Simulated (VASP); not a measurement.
# MnS (Fm-3m) in VASP: notebook

Runs on MnS. Level: PBE. Tasks: single point.

Everything below comes from runs of VASP 6.6.1. Logs are shortened: lines on timing, memory, paths and dates and some standing lists are left out, and cuts for length are marked.

## Step 1: The cell of the first run

The structure is cubic, space group Fm-3m (No. 225). The conventional cell has a = 4.590 Å, b = 4.590 Å, c = 4.590 Å, α = 90.00°, β = 90.00°, γ = 90.00°. Within 3.0 Å of Mn (site symmetry m-3m) lie 6 S at 2.30 Å. S (site symmetry m-3m) has 6 Mn at 2.30 Å within 3.0 Å.

## Step 2: Single point, PBE

The input, INCAR:

```
SYSTEM = MnS
PREC = Accurate
ENCUT = 500
EDIFF = 1E-6
ISMEAR = 0
SIGMA = 0.1
LREAL = .False.
LASPH = .True.
NELM = 120
ALGO = Normal
ISIF = 2
LWAVE = .False.
LCHARG = .True.
GGA = PE
LELF = .True.
LVHAR = .True.
NBANDS = 16
GGA_COMPAT = .False.
```

The input, KPOINTS:

```
regular mesh
0
Gamma
  16 16 16
  0 0 0
```

The input, POSCAR:

```
MnS
1.0
    0.0000000000      2.2950975204      2.2950975204
    2.2950975204      0.0000000000      2.2950975204
    2.2950975204      2.2950975204      0.0000000000
Mn S
1 1
Direct
    0.0000000000      0.0000000000      0.0000000000
    0.5000000000      0.5000000000      0.5000000000
```

Potentials or basis: VASP PAW PBE potentials, release 64 (Mn_pv, S).

Run with:

```bash
$ cat potpaw_PBE.64/Mn_pv/POTCAR potpaw_PBE.64/S/POTCAR > POTCAR
$ mpirun -np 1 vasp_std > vasp.out
```

OUTCAR:

```text
SYSTEM = MnS
   PREC = Accurate
   ENCUT = 500
   EDIFF = 1E-6
   ISMEAR = 0
   LREAL = .False.
   LASPH = .True.
   NELM = 120
   ISIF = 2
   GGA = PE

 ion  position               nearest neighbor table
   1  0.000  0.000  0.000-   2 2.30   2 2.30   2 2.30   2 2.30   2 2.30   2 2.30
   2  0.500  0.500  0.500-   1 2.30   1 2.30   1 2.30   1 2.30   1 2.30   1 2.30

  LATTYP: Found a face centered cubic cell.
 ALAT       =     4.5901950408

  Lattice vectors:

 A1 = (   0.0000000000,   2.2950975204,   2.2950975204)
 A2 = (   2.2950975204,   0.0000000000,   2.2950975204)
 A3 = (   2.2950975204,   2.2950975204,   0.0000000000)

Analysis of symmetry for initial positions (statically):
=====================================================================
 Subroutine PRICEL returns:
 Original cell was already a primitive cell.

 Routine SETGRP: Setting up the symmetry group for a
 face centered cubic supercell.

 Subroutine GETGRP returns: Found 48 space group operations
 (whereof 48 operations were pure point group operations)
 out of a pool of 48 trial point group operations.

The static configuration has the point symmetry O_h .

Analysis of symmetry for dynamics (positions and initial velocities):
=====================================================================
 Subroutine PRICEL returns:
 Original cell was already a primitive cell.

 Routine SETGRP: Setting up the symmetry group for a
 face centered cubic supercell.

 Subroutine GETGRP returns: Found 48 space group operations
 (whereof 48 operations were pure point group operations)
 out of a pool of 48 trial point group operations.

The dynamic configuration has the point symmetry O_h .

 Subroutine INISYM returns: Found 48 space group operations
 (whereof 48 operations are pure point group operations),
 and found     1 'primitive' translations

----------------------------------------------------------------------------------------

                                     Primitive cell

  volume of cell :      24.1787

  direct lattice vectors                    reciprocal lattice vectors
     0.000000000  2.295097520  2.295097520    -0.217855667  0.217855667  0.217855667
     2.295097520  0.000000000  2.295097520     0.217855667 -0.217855667  0.217855667
     2.295097520  2.295097520  0.000000000     0.217855667  0.217855667 -0.217855667

  length of vectors
     3.245758040  3.245758040  3.245758040     0.377337083  0.377337083  0.377337083

  position of ions in fractional coordinates (direct lattice)
     0.000000000  0.000000000  0.000000000
     0.500000000  0.500000000  0.500000000

  ion indices of the primitive-cell ions
   primitive index   ion index
                 1           1
                 2           2

----------------------------------------------------------------------------------------

 KPOINTS: regular mesh

Automatic generation of k-mesh.
 Grid dimensions read from file:
 generate k-points for:   16   16   16

 Generating k-lattice:

  Cartesian coordinates                     Fractional coordinates (reciprocal lattice)
    -0.013615979  0.013615979  0.013615979     0.062500000  0.000000000  0.000000000
     0.013615979 -0.013615979  0.013615979     0.000000000  0.062500000  0.000000000
     0.013615979  0.013615979 -0.013615979     0.000000000  0.000000000  0.062500000

  Length of vectors
     0.023583568  0.023583568  0.023583568

  Shift w.r.t. Gamma in fractional coordinates (k-lattice)
     0.000000000  0.000000000  0.000000000

 Subroutine IBZKPT returns following result:
 ===========================================

 Found    145 irreducible k-points:

 Following reciprocal coordinates:
            Coordinates               Weight
  0.000000  0.000000  0.000000      1.000000
  0.062500  0.000000  0.000000      8.000000
  0.125000  0.000000  0.000000      8.000000
  0.187500  0.000000  0.000000      8.000000
  0.250000  0.000000  0.000000      8.000000
  0.312500  0.000000  0.000000      8.000000
[... 16 lines left out ...]
 -0.125000  0.062500  0.000000     24.000000
 -0.062500  0.062500  0.000000     12.000000
 [... further k-points ...]
   k-points           NKPTS =    145   k-points in BZ     NKDIM =    145   number of bands    NBANDS=     16
   number of dos      NEDOS =    301   number of ions     NIONS =      2
   total plane-waves  NPLWV =  13824
   dimension x,y,z NGX =    24 NGY =   24 NGZ =   24
   dimension x,y,z NGXF=    48 NGYF=   48 NGZF=   48
   ions per type =               1   1
   NGX,Y,Z   is equivalent  to a cutoff of  12.29, 12.29, 12.29 a.u.
   NGXF,Y,Z  is equivalent  to a cutoff of  24.59, 24.59, 24.59 a.u.
 SYSTEM =  MnS
   PREC   = accura    normal or accurate (medium, high low for compatibility)
   ISTART =      0    job   : 0-new  1-cont  2-samecut
   ICHARG =      2    charge: 1-file 2-atom 10-const
   ISPIN  =      1    spin polarized calculation?
   LNONCOLLINEAR =      F non collinear calculations
[... 102 lines left out ...]
  band No.  band energies     occupation
      1     -37.0252      2.00000
      2     -36.9993      2.00000
      3     -36.9993      2.00000
      4      -5.0728      2.00000
      5       4.9979      2.00000
      6       6.6075      2.00000
[... 8 lines left out ...]
     15      20.2843      0.00000
     16      21.5818      0.00000

 k-point     6 :       0.3125    0.0000    0.0000
  band No.  band energies     occupation
      1     -37.0364      2.00000
      2     -37.0007      2.00000
      3     -37.0007      2.00000
      4      -4.5913      2.00000
      5       3.8784      2.00000
      6       6.1937      2.00000
[... 8 lines left out ...]
     15      19.3517      0.00000
     16      22.9632      0.00000

 k-point     7 :       0.3750    0.0000    0.0000
  band No.  band energies     occupation
      1     -37.0460      2.00000
      2     -37.0020      2.00000
      3     -37.0020      2.00000
      4      -4.1018      2.00000
      5       2.9168      2.00000
      6       5.8938      2.00000
[... 8 lines left out ...]
     15      18.4853      0.00000
     16      24.3824      0.00000

 k-point     8 :       0.4375    0.0000    0.0000
  band No.  band energies     occupation
      1     -37.0523      2.00000
      2     -37.0028      2.00000
      3     -37.0028      2.00000
      4      -3.7076      2.00000
      5       2.2340      2.00000
      6       5.7121      2.00000
[... 8 lines left out ...]
     15      17.8279      0.00000
     16      25.0805      0.00000

 k-point     9 :       0.5000    0.0000    0.0000
  band No.  band energies     occupation
      1     -37.0545      2.00000
      2     -37.0031      2.00000
      3     -37.0031      2.00000
      4      -3.5499      2.00000
      5       1.9793      2.00000
      6       5.6513      2.00000
[... 8 lines left out ...]
     15      17.5656      0.00000
     16      25.2696      0.00000
[... 172 lines left out ...]
 k-point    19 :      -0.3750    0.0625    0.0000
  band No.  band energies     occupation
      1     -37.0479      2.00000
      2     -37.0044      2.00000
      3     -37.0020      2.00000
      4      -3.9271      2.00000
      5       2.6963      2.00000
      6       5.7781      2.00000
[... 8 lines left out ...]
     15      18.4943      0.00000
     16      23.9094      0.00000

 k-point    20 :      -0.3125    0.0625    0.0000
  band No.  band energies     occupation
      1     -37.0395      2.00000
      2     -37.0035      2.00000
      3     -37.0006      2.00000
      4      -4.3887      2.00000
      5       3.5512      2.00000
      6       6.0124      2.00000
[... 8 lines left out ...]
     15      19.1716      0.00000
     16      22.9982      0.00000

 k-point    21 :      -0.2500    0.0625    0.0000
  band No.  band energies     occupation
      1     -37.0290      2.00000
      2     -37.0021      2.00000
      3     -36.9991      2.00000
      4      -4.8729      2.00000
      5       4.5874      2.00000
      6       6.3506      2.00000
[... 8 lines left out ...]
     15      19.8814      0.00000
     16      21.9282      0.00000

 k-point    22 :      -0.1875    0.0625    0.0000
  band No.  band energies     occupation
      1     -37.0179      2.00000
      2     -37.0005      2.00000
      3     -36.9976      2.00000
      4      -5.3081      2.00000
      5       5.6965      2.00000
      6       6.7912      2.00000
[... 8 lines left out ...]
     15      20.9424      0.00000
     16      21.1761      0.00000

 k-point    23 :      -0.1250    0.0625    0.0000
  band No.  band energies     occupation
      1     -37.0079      2.00000
      2     -36.9988      2.00000
      3     -36.9965      2.00000
      4      -5.6537      2.00000
      5       6.7733      2.00000
      6       7.3205      2.00000
[... 8 lines left out ...]
     15      21.2695      0.00000
     16      21.6515      0.00000

 k-point    24 :      -0.0625    0.0625    0.0000
  band No.  band energies     occupation
      1     -37.0009      2.00000
      2     -36.9971      2.00000
      3     -36.9959      2.00000
      4      -5.8869      2.00000
      5       7.7084      2.00000
      6       7.9095      2.00000
[... 8 lines left out ...]
     15      21.4827      0.00000
     16      21.7334      0.00000

 [... further k-points ...]
[... 5 lines left out ...]
  --------------------------------------------------------------------------------------
  -------------------------------------------------------------------------------------
  Total        1.8029542      1.8029542      1.8029542     -0.0000000      0.0000000      0.0000000
  in kB      119.4708192    119.4708192    119.4708192     -0.0000000      0.0000000      0.0000000
  external PRESSURE =     119.4708192 kB  Pullay stress =       0.0000000 kB

 VOLUME and BASIS-vectors are now :
 -----------------------------------------------------------------------------
  energy-cutoff  :      500.00
  volume of cell :       24.18
      direct lattice vectors                 reciprocal lattice vectors
     0.000000000  2.295097520  2.295097520    -0.217855667  0.217855667  0.217855667
     2.295097520  0.000000000  2.295097520     0.217855667 -0.217855667  0.217855667
     2.295097520  2.295097520  0.000000000     0.217855667  0.217855667 -0.217855667

 POSITION                                       TOTAL-FORCE (eV/Angst)
 -----------------------------------------------------------------------------------
      0.00000      0.00000      0.00000         0.000000      0.000000     -0.000000
      2.29510      2.29510      2.29510        -0.000000     -0.000000      0.000000
 -----------------------------------------------------------------------------------
    total drift:                                0.000000     -0.000000     -0.000000

  FREE ENERGIE OF THE ION-ELECTRON SYSTEM (eV)
  ---------------------------------------------------
  free  energy   TOTEN  =       -12.7750198170 eV

  energy  without entropy=      -12.7361649726  energy(sigma->0) =      -12.75559239
```

Run time: 29 s. Hardware: 1 thread of Intel Xeon (Emerald Rapids), shared host; peak memory 0.17 GiB.

What came out:

```
Free energy            : -12.7750 eV
Pressure               : 11.9 GPa
Band gap on the k mesh : zero (an odd number of electrons rules out a gap without spin polarisation)
```

Caveat: the cell stands under pressure; an odd number of electrons without spin polarisation forces a metal; a magnetic or distorted state may lie lower; the run has no spin polarisation; semilocal functionals often make such compounds metallic where correlation or magnetic order opens a gap, which also shifts bond lengths. With open d or f shells a metallic result of PBE can be an artefact of self-interaction; +U or a hybrid may open a gap.

## Step 3: Single point, PBE

This run uses another cell than the first one, of 12.93 Å³/atom.

The input, INCAR:

```
PREC     = Accurate       # precision mode
ENCUT    = 500            # plane-wave cutoff, eV
EDIFF    = 1E-6           # SCF threshold, eV
ISMEAR   = 0              # smearing method
SIGMA    = 0.1            # smearing width, eV
LREAL    = False          # projectors in reciprocal space
LASPH    = True           # aspherical terms in the spheres
NELM     = 120            # most SCF steps
ALGO     = Normal         # electronic algorithm
ISIF     = 2              # what is computed and relaxed
LWAVE    = False          # write WAVECAR
LCHARG   = False          # write CHGCAR
GGA      = PE             # functional
NBANDS   = 16             # bands
GGA_COMPAT= False
```

The input, KPOINTS:

```
regular mesh
0
Gamma
  16 16 16
```

The input, POSCAR:

```
MnS
1.0
    0.0000000000      2.3468044687      2.3468044687
    2.3468044687      0.0000000000      2.3468044687
    2.3468044687      2.3468044687      0.0000000000
Mn S
1 1
Direct
    0.0000000000      0.0000000000      0.0000000000
    0.5000000000      0.5000000000      0.5000000000
```

Potentials or basis: VASP PAW PBE potentials, release 64 (Mn_pv, S).

Run with:

```bash
$ cat potpaw_PBE.64/Mn_pv/POTCAR potpaw_PBE.64/S/POTCAR > POTCAR
$ mpirun -np 1 vasp_std > vasp.out
```

Run time: 42 s. Hardware: 1 thread of Intel Xeon 8481C, shared host; peak memory 0.18 GiB.

It converged, with:

```yaml
Free_energy: -12.8360 eV
Pressure: -0.1 GPa
Band_gap_on_the_k_mesh: zero (an odd number of electrons rules out a gap without spin polarisation)
```

Levels at points of the mesh, in eV from the Fermi level:
| k point | band 6 | band 7 | band 8 | band 9 | band 10 | band 11 | band 12 | band 13 |
| --- | --- | --- | --- | --- | --- | --- | --- | --- |
| (0.00, 0.00, 0.00) | -1.77 | -1.77 | -1.67 | -1.67 | -1.67 | -1.50 | -1.50 | 5.47 |
| (0.50, 0.00, 0.00) | -4.99 | -4.99 | -0.32 | -0.32 | 0.16 | 3.35 | 3.35 | 3.69 |
| (0.50, 0.50, 0.00) | -3.96 | -3.96 | -3.08 | -0.91 | 0.01 | 0.01 | 0.68 | 3.01 |

Caveat: an odd number of electrons without spin polarisation forces a metal; a magnetic or distorted state may lie lower; the run has no spin polarisation; semilocal functionals often make such compounds metallic where correlation or magnetic order opens a gap, which also shifts bond lengths. Spin polarisation is off, so any magnetic state and its effect on volume and gap are missing.

## Step 4: Single point, PBE

This run uses another cell than the first one, of 12.55 Å³/atom.

The input, INCAR:

```
ALGO = Normal
EDIFF = 1E-6
ENCUT = 500
GGA = PE
GGA_COMPAT = F
ISIF = 2
ISMEAR = 0
LASPH = T
LCHARG = F
LREAL = F
LWAVE = F
NBANDS = 16
NELM = 120
PREC = Accurate
SIGMA = 0.1
```

The input, KPOINTS:

```
k-points
0
Gamma
  16 16 16
```

The input, POSCAR:

```
MnS
1.0
    0.0000000000      2.3241115960      2.3241115960
    2.3241115960      0.0000000000      2.3241115960
    2.3241115960      2.3241115960      0.0000000000
Mn S
1 1
Direct
    0.0000000000      0.0000000000      0.0000000000
    0.5000000000      0.5000000000      0.5000000000
```

Run with:

```bash
$ cat potpaw_PBE.64/Mn_pv/POTCAR potpaw_PBE.64/S/POTCAR > POTCAR
$ mpirun -np 1 vasp_std > vasp.out
```

It took 31 s on 1 thread of Intel Xeon 8481C, shared host; peak memory 0.17 GiB.

The run converged. Its results:

| Item | Value |
| --- | --- |
| Free energy | -12.8242 eV |
| Pressure | 4.7 GPa |
| Band gap on the k mesh | zero (an odd number of electrons rules out a gap without spin polarisation) |

Levels at points of the mesh, in eV from the Fermi level:
```csv
k point,band 7,band 8,band 9,band 10,band 11,band 12
"(0.00, 0.00, 0.00)",-1.77,-1.77,-1.77,-1.77,-1.59,-1.59
"(0.50, 0.00, 0.00)",-5.14,-0.34,-0.34,0.17,3.50,3.50
"(0.50, 0.50, 0.00)",-4.04,-3.26,-0.97,0.00,0.00,0.72
```

Caveat: the cell stands under pressure; an odd number of electrons without spin polarisation forces a metal; a magnetic or distorted state may lie lower; the run has no spin polarisation; semilocal functionals often make such compounds metallic where correlation or magnetic order opens a gap, which also shifts bond lengths. Spin polarisation is off, so any magnetic state and its effect on volume and gap are missing.

## Step 5: Single point, PBE

This run uses another cell than the first one, of 11.22 Å³/atom.

The input, INCAR:

```
SYSTEM = MnS
PREC = Accurate
ENCUT = 500
EDIFF = 1E-6
ISMEAR = 0
SIGMA = 0.1
LREAL = .False.
LASPH = .True.
NELM = 120
ALGO = Normal
ISIF = 2
LWAVE = .False.
LCHARG = .True.
GGA = PE
LELF = .True.
LVHAR = .True.
NBANDS = 16
GGA_COMPAT = .False.
```

The input, KPOINTS:

```
Automatic mesh
0
Gamma
  16 16 16
  0 0 0
```

The input, POSCAR:

```
MnS
1.0
    0.0000000000      2.2389432955      2.2389432955
    2.2389432955      0.0000000000      2.2389432955
    2.2389432955      2.2389432955      0.0000000000
Mn S
1 1
Direct
    0.0000000000      0.0000000000      0.0000000000
    0.5000000000      0.5000000000      0.5000000000
```

Run with:

```bash
$ cat potpaw_PBE.64/Mn_pv/POTCAR potpaw_PBE.64/S/POTCAR > POTCAR
$ mpirun -np 1 vasp_std > vasp.out
```

Wall time 27 s (1 thread of Intel Xeon 8481C, shared host); peak memory 0.17 GiB.

It converged, with:

- Free energy: -12.5516 eV
- Pressure: 30.0 GPa
- Band gap on the k mesh: zero (an odd number of electrons rules out a gap without spin polarisation)

Levels at points of the mesh, in eV from the Fermi level:
```csv
k point,band 5,band 6,band 7,band 8,band 9,band 10,band 11,band 12,band 13,band 14
"(0.00, 0.00, 0.00)",-2.21,-2.21,-2.21,-1.97,-1.97,-1.73,-1.73,-1.73,7.27,11.04
"(0.50, 0.00, 0.00)",-9.61,-5.74,-5.74,-0.43,-0.43,0.22,3.71,4.15,4.15,6.64
"(0.50, 0.50, 0.00)",-8.19,-4.31,-4.31,-4.01,-1.21,-0.02,-0.02,0.86,3.69,7.98
```

Caveat: the cell stands under pressure; an odd number of electrons without spin polarisation forces a metal; a magnetic or distorted state may lie lower; the run has no spin polarisation; semilocal functionals often make such compounds metallic where correlation or magnetic order opens a gap, which also shifts bond lengths. Spin polarisation is off, so any magnetic state and its effect on volume and gap are missing.

## Step 6: Overview

```csv
cell,gap on the mesh (eV),pressure (GPa)
"a = 3.246 Å, angles 60.0°, 2 atoms",none,11.9
"a = 3.319 Å, angles 60.0°, 2 atoms",none,-0.1
"a = 3.287 Å, angles 60.0°, 2 atoms",none,4.7
"a = 3.166 Å, angles 60.0°, 2 atoms",none,30.0
```

Alike in all rows: task single point; level PBE; potentials or basis VASP PAW PBE potentials, release 64 (Mn_pv, S); no spin polarisation; k mesh 16 × 16 × 16; cutoff (eV) 500; smearing gaussian 0.1 eV.

Caveats: an odd number of electrons without spin polarisation forces a metal; a magnetic or distorted state may lie lower; the run has no spin polarisation; semilocal functionals often make such compounds metallic where correlation or magnetic order opens a gap, which also shifts bond lengths; the cell stands under pressure (at least some runs).

Absolute energies hang on the potentials; compare differences alone.
